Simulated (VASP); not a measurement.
A run of VASP 6.6.1:

Contents of INCAR:

```
SYSTEM = Ge
PREC = Accurate ; ENCUT = 500
EDIFF = 1E-6 ; ISMEAR = 0
SIGMA = 0.15 ; LREAL = .False.
LASPH = .True. ; NELM = 120
ALGO = Normal ; ISIF = 2
LWAVE = .False. ; LCHARG = .False.
GGA = PS ; NBANDS = 21
GGA_COMPAT = .False.
```

File KPOINTS:

```
regular mesh
0
Gamma
  20 20 20
  0 0 0
```

POSCAR

```
Ge
1.0
    0.0000000000      2.7491382269      3.0240520496
    2.7491382269      0.0000000000      3.0240520496
    2.7491382269      2.7491382269      0.0000000000
Ge
2
Direct
    0.5000000000      0.5000000000      0.5000000000
    0.7500000000      0.7500000000      0.7500000000
```

Potentials or basis: VASP PAW PBE potentials, release 64 (Ge_d).

Command:

```bash
$ cat potpaw_PBE.64/Ge_d/POTCAR > POTCAR
$ mpirun -np 1 vasp_std > vasp.out
```

Hardware: 1 thread of Oxide Virtual Turin-like Processor, on a shared host.

Question: Estimate the wall time of this run.

Answer: It took 11 min on 1 thread of Oxide Virtual Turin-like Processor, with other jobs on the host, peak memory 0.49 GiB. Counts: scf iterations 11, k points 641.
